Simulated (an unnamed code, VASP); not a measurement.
## CO2: VASP beside the unnamed code

```
C O
1.0
     8.40612    0.00000    0.00000
     0.00000    8.40612    0.00000
     0.00000    0.00000    8.40612
C O
10 20
Direct
  0.08514 0.04190 0.94358
  0.42997 0.79792 0.24222
  0.52024 0.12602 0.75985
  0.81924 0.74244 0.67483
  0.02032 0.58834 0.27368
  0.41754 0.24825 0.37514
  0.69507 0.38555 0.07890
  0.43793 0.65824 0.81009
  0.09638 0.45006 0.69280
  0.96865 0.08422 0.37670
  0.10165 0.12717 0.05234
  0.06779 0.95613 0.83540
  0.45011 0.76397 0.37555
  0.40941 0.83056 0.10837
  0.41566 0.14794 0.84880
  0.62475 0.10482 0.67027
  0.80266 0.68911 0.80254
  0.83541 0.79279 0.54624
  0.04629 0.70912 0.20959
  0.99497 0.46664 0.33649
  0.45589 0.15916 0.27555
  0.37936 0.33830 0.47434
  0.74144 0.30033 0.97930
  0.65022 0.47216 0.17847
  0.42813 0.53555 0.87551
  0.44883 0.77977 0.74377
  0.05245 0.32326 0.72897
  0.13831 0.57816 0.65696
  0.84126 0.10757 0.32592
  0.09612 0.06123 0.42772
```

Alike in both runs: functional PBE; k mesh 1 × 1 × 1; occupations fermi-dirac, width 0.02 eV; no spin polarisation.

The unnamed code relaxed the structure, and its values are those at the end. VASP's run is a single point on that final structure, the one shown.

|  | VASP | unnamed code |
| --- | --- | --- |
| version | VASP 6.6.1 | unnamed code |
| potentials or method | VASP PAW PBE potentials, release 64 (C_h, O_h) | scalar-relativistic, plane waves, PAW |
| plane-wave cutoff (eV) | 1000 | 420 |
| valence electrons in the cell | 160 | 160 |

The unnamed code gave:

| Item | Value |
| --- | --- |
| rms of the force components (eV/Å) | 0.023 |

Q: Estimate VASP's values.

A: rms of the force components (eV/Å): 0.021.

With one functional, cell and mesh, what is left measures potentials, basis and numerics.

How long it took:

|  | VASP | unnamed code |
| --- | --- | --- |
| wall time | not given | 69 s |
| run on | 1 core | 1 thread |
| processor | AMD EPYC 9R45 (Zen 5) | Intel Xeon Platinum 8259CL (Skylake/Cascade Lake) |
| launch command | `mpirun -np 1 vasp_gam > vasp.out` | `dft run input.yaml --threads 1 --pin off --max-ram 3072MiB --backend cpu --events-out ev --progress --plain --runs-dir out` |

Each time is that of a single run on a host shared with other jobs, which can slow it. The unnamed code's time covers its whole relaxation, of 16 steps. The unnamed code was a development build.
